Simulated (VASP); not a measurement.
A run of VASP 6.6.1 is set up as follows.

INCAR

```
SYSTEM = Si
ALGO = Normal
EDIFF = 1E-7
EDIFFG = -0.002
ENCUT = 500
GGA = PE
GGA_COMPAT = .FALSE.
IBRION = 2
ISIF = 3
ISMEAR = 0
IVDW = 12
LASPH = .TRUE.
LCHARG = .FALSE.
LREAL = .FALSE.
LWAVE = .FALSE.
NELM = 120
NELMIN = 4
NSW = 100
PREC = Accurate
SIGMA = 0.02
```

The input KPOINTS:

```
k-points
0
G
  12 12 12
  0 0 0
```

Contents of POSCAR:

```
Si
1.0
    0.0000000000      2.7107384823      2.7107384823
    2.7107384823      0.0000000000      2.7107384823
    2.7107384823      2.7107384823      0.0000000000
Si
2
Direct
    0.0000000000      0.0000000000      0.0000000000
    0.2500000000      0.2500000000      0.2500000000
```

Potentials or basis: VASP PAW PBE potentials, release 64 (Si).

The run is started by

```sh
$ cat potpaw_PBE.64/Si/POTCAR > POTCAR
$ mpirun -np 1 vasp_std > vasp.out
```

**Question.** What does it give for the relaxed cell?

**Answer.** a = 3.832 Å, b = 3.832 Å, c = 3.832 Å, α = 60.00°, β = 60.00°, γ = 60.00°.

**Question.** What does it give for the band gap on the k mesh?

**Answer.** 0.56 eV (least direct gap 2.57 eV).

**Question.** What does it give for the dispersion energy per atom?

**Answer.** -0.316 eV.

Final structure:
```cif
data_structure
_symmetry_space_group_name_H-M 'P 1'
_symmetry_Int_Tables_number 1
_cell_length_a 3.8323
_cell_length_b 3.8323
_cell_length_c 3.8323
_cell_angle_alpha 60.000
_cell_angle_beta 60.000
_cell_angle_gamma 60.000
_cell_volume 39.80
loop_
_atom_site_label
_atom_site_type_symbol
_atom_site_fract_x
_atom_site_fract_y
_atom_site_fract_z
_atom_site_occupancy
Si1 Si 0.00000 0.00000 0.00000 1
Si2 Si 0.25000 0.25000 0.25000 1
```

A k mesh can miss the band edges.

Time and hardware: the PBE+D3(BJ) cell relaxation behind this (2 atoms in its input) took 26 s of wall time on one MPI rank of Intel Xeon 8481C. The host was shared with other jobs, which can slow a run.
